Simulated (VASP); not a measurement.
# Al16CN16 (a cell with a defect) in VASP: a series of runs

Al16CN16 (a cell with a defect) is run at these levels: PBE; tasks: single point.

Program: VASP 6.6.1. These are calculated values, not measurements. Logs are shortened: lines on timing, memory, paths and dates and some standing lists are left out, and cuts for length are marked.

## (1) The cell of the first run

The cell holds a defect, 33 atoms: a = 6.260 Å, b = 6.260 Å, c = 10.035 Å, α = 90.00°, β = 90.00°, γ = 120.00°.

## (2) Single point, PBE

INCAR reads:

```
SYSTEM = Al16CN16
PREC = Accurate
ENCUT = 520
EDIFF = 1E-6
ISMEAR = -1
SIGMA = 0.01
LREAL = Auto
LASPH = .True.
NELM = 120
ALGO = Normal
ISIF = 2
LWAVE = .False.
LCHARG = .True.
GGA = PE
LELF = .True.
LVHAR = .True.
NBANDS = 88
GGA_COMPAT = .False.
ISYM = -1
```

KPOINTS reads:

```
explicit points
4
Reciprocal
  0.25000000   0.25000000   0.25000000 2
  0.25000000   0.25000000   0.75000000 2
  0.25000000   0.75000000   0.25000000 2
  0.25000000   0.75000000   0.75000000 2
```

POSCAR reads:

```
Al16CN16
1.0
    6.2595139100      0.0000000600      0.0000000000
   -3.1297570100      5.4208980300      0.0000000000
    0.0000000000      0.0000000000     10.0348065900
Al N C
16 16 1
Direct
    0.3398647100      0.1640901600      0.2436622000
    0.2030708300      0.3504506800      0.5101852900
    0.3338102600      0.1551237600      0.7538398200
    0.1713851300      0.3280622700      0.9891572700
    0.3402838700      0.6602017200      0.2422015000
    0.1709466900      0.8242656600      0.4962474000
    0.3407746300      0.6651403800      0.7510140600
    0.1710291100      0.8273103000      1.0000137500
    0.8400269600      0.1632902700      0.2183359100
    0.6608281200      0.3505434000      0.5120492200
    0.8381544200      0.1630113000      0.7291791800
    0.6701074100      0.3281307400      0.9894421200
    0.8357614200      0.6605760600      0.2427307300
    0.6619299400      0.8006786500      0.4988223800
    0.8412169200      0.6649121600      0.7517512600
    0.6712435100      0.8279522700      0.9900748400
    0.3378261800      0.1649872200      0.4373821300
    0.1795317700      0.3299017700      0.1783004300
    0.3327580000      0.1562650300      0.9391798900
    0.1893277600      0.3347638600      0.6972222900
    0.3362426800      0.6591020500      0.4328552100
    0.1730819600      0.8272740300      0.1890188800
    0.3355262300      0.6649086000      0.9368642900
    0.1725484700      0.8256256600      0.6856904500
    0.8622717000      0.2195625100      0.5235748800
    0.6693376900      0.3295197600      0.1790780500
    0.8360083700      0.1624245600      0.9303506100
    0.6607090500      0.3338220600      0.6988429900
    0.8391919700      0.6562423000      0.4336216200
    0.6694345000      0.8206543600      0.1765990300
    0.8412945500      0.6654207600      0.9375964100
    0.6688296600      0.8162411200      0.6883588800
   -0.1842712700      0.1042639300      0.4054080400
```

Potentials or basis: VASP PAW PBE potentials, release 64 (Al, N, C).

Launch:

```bash
$ cat potpaw_PBE.64/Al/POTCAR potpaw_PBE.64/N/POTCAR potpaw_PBE.64/C/POTCAR > POTCAR
$ mpirun -np 1 vasp_std > vasp.out
```

OUTCAR:

```text
SYSTEM = Al16CN16
   PREC = Accurate
   ENCUT = 520
   EDIFF = 1E-6
   ISMEAR = -1
   LREAL = Auto
   LASPH = .True.
   NELM = 120
   ISIF = 2
   GGA = PE
   ISYM = -1

 ion  position               nearest neighbor table
   1  0.340  0.164  0.244-  18 1.89  26 1.90  22 1.91  17 1.94   8 3.05   5 3.10  13 3.11  12 3.12
                             4 3.13   6 3.13   9 3.14   9 3.14  13 3.15   5 3.16   2 3.20  10 3.21
   2  0.203  0.350  0.510-  21 1.85  25 1.87  20 1.88  17 1.89  33 2.37  14 2.85  10 2.87  11 2.96
                             7 2.96   3 3.02   6 3.07   5 3.17   1 3.20   6 3.20
   3  0.334  0.155  0.754-  20 1.85  28 1.86  19 1.86  24 1.91   4 2.98  12 2.99  10 3.01   2 3.02
                             8 3.04  15 3.08   7 3.09  11 3.14  11 3.14   6 3.15   7 3.17  15 3.18
   4  0.171  0.328  0.989-  19 1.87  18 1.90  23 1.90  27 1.91   9 2.92   3 2.98   7 3.01   5 3.11
                            12 3.12   1 3.13   8 3.13  16 3.13  16 3.13   8 3.14  12 3.14  11 3.17
   5  0.340  0.660  0.242-  22 1.89  30 1.90  18 1.90  21 1.91   8 3.04  13 3.10  16 3.10   1 3.10
                            14 3.11   4 3.11   6 3.13   9 3.13   9 3.15   1 3.16  13 3.16   2 3.17
   6  0.171  0.824  0.496-  21 1.90  24 1.90  29 1.91  17 1.94   2 3.07  10 3.09  14 3.12   7 3.12
                             5 3.13  15 3.13  13 3.13   1 3.13   3 3.15  14 3.15  10 3.19   2 3.20
   7  0.341  0.665  0.751-  23 1.87  20 1.87  32 1.89  24 1.90   2 2.96  16 2.99   4 3.01  14 3.08
                             8 3.08   3 3.09   6 3.12  11 3.12  15 3.13  15 3.13  11 3.15   3 3.17
   8  0.171  0.827  0.000-  23 1.88  19 1.88  31 1.89  22 1.90   5 3.04  13 3.04   3 3.04   1 3.05
                            15 3.07   7 3.08   4 3.13  16 3.13  12 3.13  12 3.13  16 3.13   4 3.14
   9  0.840  0.163  0.218-  26 1.87  18 1.88  30 1.90  33 1.90   4 2.92  16 2.92  12 2.93   5 3.13
                            13 3.14   1 3.14  13 3.14   1 3.14   5 3.15
  10  0.661  0.351  0.512-  25 1.82  29 1.84  28 1.88  17 1.91  33 2.44  14 2.82   2 2.87  11 2.94
                            15 2.95   3 3.01   6 3.09  13 3.18   6 3.19   1 3.21
  11  0.838  0.163  0.729-  28 1.91  32 1.92  20 1.93  27 2.02  25 2.09  10 2.94   2 2.96  14 3.03
                             7 3.12  15 3.14   3 3.14  15 3.14   3 3.14   7 3.15   4 3.17  12 3.18
  12  0.670  0.328  0.989-  27 1.89  19 1.90  31 1.90  26 1.90   9 2.93   3 2.99  15 3.00  13 3.12
                             1 3.12   4 3.12  16 3.13   8 3.13   8 3.13  16 3.13   4 3.14  11 3.18
  13  0.836  0.661  0.243-  30 1.89  26 1.90  22 1.91  29 1.92   8 3.04  14 3.08   5 3.10   1 3.11
                            16 3.11  12 3.12   6 3.13   9 3.14   9 3.14   1 3.15   5 3.16  10 3.18
  14  0.662  0.801  0.499-  29 1.87  21 1.89  33 1.89  32 1.90  25 2.28  10 2.82   2 2.85  11 3.03
                            15 3.06   7 3.08  13 3.08   5 3.11   6 3.12   6 3.15
  15  0.841  0.665  0.752-  31 1.86  32 1.87  28 1.87  24 1.91  10 2.95  16 3.00  12 3.00  14 3.06
                             8 3.07   3 3.08   6 3.13   7 3.13   7 3.13  11 3.14  11 3.14   3 3.18
  16  0.671  0.828  0.990-  30 1.87  31 1.88  23 1.90  27 1.91   9 2.92   7 2.99  15 3.00   5 3.10
                            13 3.11  12 3.13   4 3.13   4 3.13   8 3.13   8 3.13  12 3.13  11 3.19
  17  0.338  0.165  0.437-   2 1.89  10 1.91   6 1.94   1 1.94
  18  0.180  0.330  0.178-   9 1.88   1 1.89   4 1.90   5 1.90
  19  0.333  0.156  0.939-   3 1.86   4 1.87   8 1.88  12 1.90
  20  0.189  0.335  0.697-   3 1.85   7 1.87   2 1.88  11 1.93
  21  0.336  0.659  0.433-   2 1.85  14 1.89   6 1.90   5 1.91
  22  0.173  0.827  0.189-   5 1.89   8 1.90  13 1.91   1 1.91
  23  0.336  0.665  0.937-   7 1.87   8 1.88  16 1.90   4 1.90
  24  0.173  0.826  0.686-   7 1.90   6 1.90   3 1.91  15 1.91
[... 158 lines left out ...]
   IVDW    =     0    specifies the selected vdW correction
   LEPSILON=     F    determine dielectric tensor
   LRPA    =     F    only Hartree local field effects (RPA)
 non-spin polarized calculation
  energy-cutoff  :      520.00
  volume of cell :      340.50
 maximum number of plane-waves:      9165
 NGX is ok and might be reduce to    48

 number of electron     132.0000002 magnetization

 Free energy of the ion-electron system (eV)
  ---------------------------------------------------
  ext. energy  EPLUGINS =         0.00000000
  ---------------------------------------------------
  free energy    TOTEN  =      -240.36960855 eV

  energy without entropy =     -240.36960481  energy(sigma->0) =     -240.36960668

 E-fermi :   8.4274     XC(G=0): -10.9388

 val. band max:        8.3200486521   @ k =   0.2500   0.2500   0.7500
 cond. band min:       8.5314842633   @ k =   0.2500   0.7500   0.7500
 fundamental gap:      0.2114356112
 Fermi energy:         8.4274448210

 k-point     1 :       0.2500    0.2500    0.2500
  band No.  band energies     occupation
      1     -11.0022      2.00000
      2      -8.3408      2.00000
      3      -7.9722      2.00000
      4      -7.8344      2.00000
      5      -7.5274      2.00000
      6      -7.4728      2.00000
[... 313 lines left out ...]
     77      12.5542      0.00000
     78      12.7129      0.00000
 [bands above 78 left out]

------------------------ aborting loop because EDIFF is reached ----------------------------------------

  FORCE on cell =-STRESS in cart. coord.  units (eV):
  Direction    XX          YY          ZZ          XY          YZ          ZX
  --------------------------------------------------------------------------------------
  -------------------------------------------------------------------------------------
  Total       13.8331813     16.7605522     16.8165935     -1.9810509      0.4784275     -0.0708065
  in kB       65.0896287     78.8638635     79.1275563     -9.3214903      2.2511576     -0.3331677
  external PRESSURE =      74.3603495 kB  Pullay stress =       0.0000000 kB

 VOLUME and BASIS-vectors are now :
 -----------------------------------------------------------------------------
  energy-cutoff  :      520.00
  volume of cell :      340.50
      direct lattice vectors                 reciprocal lattice vectors
     6.259513910  0.000000060  0.000000000     0.159756813  0.092235641  0.000000000
    -3.129757010  5.420898030  0.000000000    -0.000000002  0.184471279  0.000000000
     0.000000000  0.000000000 10.034806590     0.000000000  0.000000000  0.099653141

 POSITION                                       TOTAL-FORCE (eV/Angst)
 -----------------------------------------------------------------------------------
      1.61383      0.88952      2.44510         0.124671     -0.091626     -0.076316
      0.17430      1.89976      5.11961        -0.119365      0.133087     -0.003923
      1.60399      0.84091      7.56464         0.160964     -0.022212     -0.107844
      0.04603      1.77839      9.92600        -0.138864      0.089314     -0.096738
      0.06374      3.57889      2.43045         0.181699     -0.017120     -0.080835
     -1.50971      4.46826      4.97975        -0.077943     -0.059355     -0.119265
[... 25 lines left out ...]
      1.63191      4.42476      6.90755        -0.225339      0.156235     -0.050739
      4.77974      0.56520      4.06819        -0.172022     -0.246168      0.255343
 -----------------------------------------------------------------------------------
    total drift:                                0.022838     -0.011310      0.009973

  FREE ENERGIE OF THE ION-ELECTRON SYSTEM (eV)
  ---------------------------------------------------
  free  energy   TOTEN  =      -240.3696085472 eV

  energy  without entropy=     -240.3696048126  energy(sigma->0) =     -240.36960668
```

OSZICAR:

```text
N       E                     dE             d eps       ncg     rms          rms(c)
DAV:   1     0.571931354323E+03    0.57193E+03   -0.62013E+04   704   0.136E+03
DAV:   2    -0.220906807642E+03   -0.79284E+03   -0.76332E+03   904   0.275E+02
DAV:   3    -0.277774382184E+03   -0.56868E+02   -0.56447E+02   824   0.782E+01
DAV:   4    -0.278650944916E+03   -0.87656E+00   -0.87351E+00   856   0.105E+01
DAV:   5    -0.278667711102E+03   -0.16766E-01   -0.16754E-01   832   0.144E+00    0.348E+01
DAV:   6    -0.240690433001E+03    0.37977E+02   -0.15499E+02   816   0.351E+01    0.125E+01
DAV:   7    -0.240516172938E+03    0.17426E+00   -0.50418E+00   800   0.724E+00    0.836E+00
DAV:   8    -0.240391775512E+03    0.12440E+00   -0.10504E+00   832   0.370E+00    0.147E+00
DAV:   9    -0.240363889396E+03    0.27886E-01   -0.18151E-01   848   0.152E+00    0.698E-01
DAV:  10    -0.240368063352E+03   -0.41740E-02   -0.48415E-02   800   0.696E-01    0.328E-01
DAV:  11    -0.240369004486E+03   -0.94113E-03   -0.51422E-03   816   0.298E-01    0.168E-01
DAV:  12    -0.240369551969E+03   -0.54748E-03   -0.13574E-03   784   0.153E-01    0.554E-02
DAV:  13    -0.240369599446E+03   -0.47478E-04   -0.20775E-04   832   0.600E-02    0.210E-02
DAV:  14    -0.240369606950E+03   -0.75041E-05   -0.52891E-05   840   0.273E-02    0.842E-03
DAV:  15    -0.240369608492E+03   -0.15417E-05   -0.63927E-06   792   0.107E-02    0.597E-03
DAV:  16    -0.240369608547E+03   -0.55210E-07   -0.11382E-06   488   0.408E-03
   1 F= -.24036961E+03 E0= -.24036961E+03  d E =-.373454E-05
```

stdout:

```text
POSCAR found type information on POSCAR AlN C
 POSCAR found :  3 types and      33 ions
 scaLAPACK will be used
 LDA part: xc-table for (Slater+PW92), standard interpolation
 POSCAR, INCAR and KPOINTS ok, starting setup
 FFT: planning ... GRIDC
 FFT: planning ... GRID_SOFT
 FFT: planning ... GRID
 WAVECAR not read
 entering main loop
```

It took 4.4 min on 1 thread of Intel Xeon Platinum 8488C (Sapphire Rapids), shared host; peak memory 0.45 GiB.

What came out:

```yaml
Free_energy: -240.3696 eV
Pressure: 7.4 GPa
Largest_force: 0.610 eV/Å
Band_gap_on_the_k_mesh: 0.21 eV
```

Forces in eV/Å, atoms in the order of the input:
```
Al   0.125 -0.092 -0.076
Al  -0.119  0.133 -0.004
Al   0.161 -0.022 -0.108
Al  -0.139  0.089 -0.097
Al   0.182 -0.017 -0.081
Al  -0.078 -0.059 -0.119
Al   0.125 -0.078 -0.127
Al  -0.123  0.072 -0.099
Al   0.161 -0.122 -0.191
Al  -0.255  0.166 -0.175
Al   0.117 -0.065 -0.013
Al  -0.147  0.071 -0.091
Al   0.110 -0.059 -0.057
Al  -0.181 -0.084 -0.041
Al   0.100 -0.144 -0.117
Al  -0.148  0.061 -0.076
N    0.183 -0.039  0.151
N   -0.242  0.093  0.105
N    0.241 -0.083  0.121
N   -0.190  0.040  0.116
N    0.070 -0.037  0.238
N   -0.187  0.107  0.146
N    0.177 -0.093  0.118
N   -0.162  0.113  0.073
N    0.546  0.068 -0.263
N   -0.159  0.114  0.041
N    0.230 -0.109  0.078
N   -0.223  0.146  0.217
N    0.187 -0.105  0.052
N   -0.160  0.170 -0.007
N    0.196 -0.143  0.082
N   -0.225  0.156 -0.051
C   -0.172 -0.246  0.255
```

Stress tensor (GPa, compression positive):
```
 6.51 -0.93 -0.03
-0.93  7.89  0.23
-0.03  0.23  7.91
```

## (3) Single point, PBE

INCAR reads:

```
ALGO = Normal
EDIFF = 1E-6
ENCUT = 520
GGA = PE
GGA_COMPAT = False
ISIF = 2
ISMEAR = -1
ISYM = -1
LASPH = True
LCHARG = False
LREAL = Auto
LWAVE = False
NBANDS = 88
NELM = 120
PREC = Accurate
SIGMA = 0.01
```

KPOINTS is that of step 2.

POSCAR reads:

```
Al16CN16
1.0
    6.2595139100      0.0000000600      0.0000000000
   -3.1297570100      5.4208980300      0.0000000000
    0.0000000000      0.0000000000     10.0348065900
Al N C
16 16 1
Direct
    0.3348304700      0.1764320300      0.2534812300
    0.1764725000      0.3346392000      0.5050632000
    0.3439812700      0.1668758600      0.7566881700
    0.1757248500      0.3353364400      1.0018847600
    0.3087377800      0.6724282300      0.2607336400
    0.1805536800      0.8409202200      0.5069004700
    0.3413335200      0.6648204200      0.7518757700
    0.1794468500      0.8330622200      1.0048993300
    0.8385610000      0.2023074400      0.2607427700
    0.6701893300      0.3305615900      0.5068950300
    0.8460374500      0.1694299100      0.7519644000
    0.6780764900      0.3316461800      1.0048817800
    0.8435503700      0.6675707400      0.2695625200
    0.6763399600      0.8348497700      0.5060545600
    0.8486678100      0.6621610900      0.7473279100
    0.6843912400      0.8260243700      0.9767715700
    0.3399547200      0.1710913400      0.4431203400
    0.1656304300      0.3454377200      0.1941910600
    0.3427972400      0.1683503600      0.9457012100
    0.1792557000      0.3314419800      0.6919460200
    0.3419290700      0.6706204100      0.4453182600
    0.1527029900      0.8416226200      0.1970295600
    0.3406066600      0.6638947800      0.9380915400
    0.1842102700      0.8366303200      0.6922862000
    0.8405645300      0.1693309300      0.4453276200
    0.6696069600      0.3584610300      0.1969239400
    0.8469959600      0.1699784900      0.9382186800
    0.6741705200      0.3265041400      0.6922577300
    0.8437079300      0.6674164000      0.4549170400
    0.5792232400      0.9320000800      0.1712451900
    0.8532390800      0.6576783400      0.9314955500
    0.6791998300      0.8316137100      0.6945683200
   -0.3003334000     -0.1892469300      0.1676426600
```

Potentials or basis: VASP PAW PBE potentials, release 64 (Al, N, C).

Launch:

```bash
$ cat potpaw_PBE.64/Al/POTCAR potpaw_PBE.64/N/POTCAR potpaw_PBE.64/C/POTCAR > POTCAR
$ mpirun -np 1 vasp_std > vasp.out
```

Run time: 4 min. Hardware: 1 thread of Intel Xeon Platinum 8488C (Sapphire Rapids), shared host; peak memory 0.45 GiB.

The run converged. Its results:

```
Free energy            : -240.2809 eV
Pressure               : 6.7 GPa
Largest force          : 0.477 eV/Å
Band gap on the k mesh : 0.75 eV
```

Forces in eV/Å, atoms in the order of the input:
```
Al   0.188 -0.108 -0.076
Al  -0.111  0.068 -0.076
Al   0.128 -0.076 -0.127
Al  -0.126  0.060 -0.174
Al   0.099  0.129 -0.042
Al  -0.123  0.055 -0.098
Al   0.126 -0.074 -0.105
Al  -0.108  0.042 -0.075
Al  -0.052 -0.147 -0.048
Al  -0.114  0.077 -0.093
Al   0.119 -0.073 -0.103
Al  -0.085  0.057 -0.074
Al   0.067 -0.042 -0.084
Al  -0.140  0.085 -0.091
Al   0.120 -0.076 -0.079
Al  -0.151  0.101 -0.095
N    0.157 -0.085  0.006
N   -0.027  0.015  0.171
N    0.102 -0.064  0.217
N   -0.199  0.125  0.061
N    0.152 -0.099  0.086
N   -0.095 -0.064 -0.029
N    0.200 -0.110  0.130
N   -0.191  0.104  0.095
N    0.162 -0.093  0.081
N    0.006  0.114 -0.012
N    0.190 -0.107  0.118
N   -0.182  0.124  0.103
N    0.218 -0.127  0.156
N   -0.405  0.221  0.122
N    0.232 -0.128 -0.058
N   -0.188  0.108  0.128
C    0.031 -0.013  0.066
```

Stress tensor (GPa, compression positive):
```
 6.60 -1.54 -0.98
-1.54  4.83  0.56
-0.98  0.56  8.66
```

Levels at points of the mesh, in eV from the valence-band top:
```
           k point  band 62  band 63  band 64  band 65  band 66  band 67  band 68  band 69  band 70  band 71
(0.25, 0.25, 0.25)    -2.83    -2.70    -2.58    -2.26    -0.03     0.75     2.94     3.54     3.83     3.99
```
